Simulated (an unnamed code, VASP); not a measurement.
# Rh in VASP and in the unnamed code

```xyz
2
Lattice="2.7310 0.0000 0.0000 -1.3655 2.3651 0.0000 0.0000 0.0000 4.3621" Properties=species:S:1:pos:R:3 pbc="T T T"
Rh    1.3655    0.7884    3.2715
Rh    0.0000    1.5767    1.0905
```

Change from the starting cell: strain +0.000 along x and y, -0.015 along z, atoms carried along.

Alike in both runs: task single point; functional PBEsol; k mesh 18 × 18 × 12; occupations gaussian, width 0.15 eV; no spin polarisation.

|  | VASP | unnamed code |
| --- | --- | --- |
| version | VASP 6.6.1 | unnamed code |
| potentials or method | VASP PAW PBE potentials, release 64 (Rh_pv) | scalar-relativistic, plane waves, PAW |
| plane-wave cutoff (eV) | 520 | 420 |
| valence electrons in the cell | 30 | 34 |

|  | VASP | unnamed code | unnamed code less VASP |
| --- | --- | --- | --- |
| gap on the k mesh at the Fermi level (eV) | none | none | - |
| pressure (GPa) | -10.2 | -10.1 | +0.07 |
| traceless stress, the component that is largest in VASP (GPa) | 1.37 | 1.36 | -0.006 |

VASP's potentials were made for PBE, not for PBEsol. A gap of «none» marks a metal or a gap that the smearing closes. VASP's potentials hold 30 valence electrons a cell and the unnamed code's 34, so a difference there can come from the potentials and not from the codes.

Cost of the runs:

|  | VASP | unnamed code |
| --- | --- | --- |
| wall time | not given | 4.3 s |
| run on | 1 core | 1 thread |
| processor | AMD EPYC 9R45 (Zen 5) | AMD EPYC 7R43 (Zen 3) |
| launch command | `mpirun -np 1 vasp_std > vasp.out` | `dft run input.yaml --threads 1 --pin off --max-ram 2560MiB --backend cpu --events-out ev --progress --plain --runs-dir out` |

Each run was timed once on a shared host, so it is rough. A run may also have computed things that aren't shown. The unnamed code was a development build. These times show the scale of the cost.
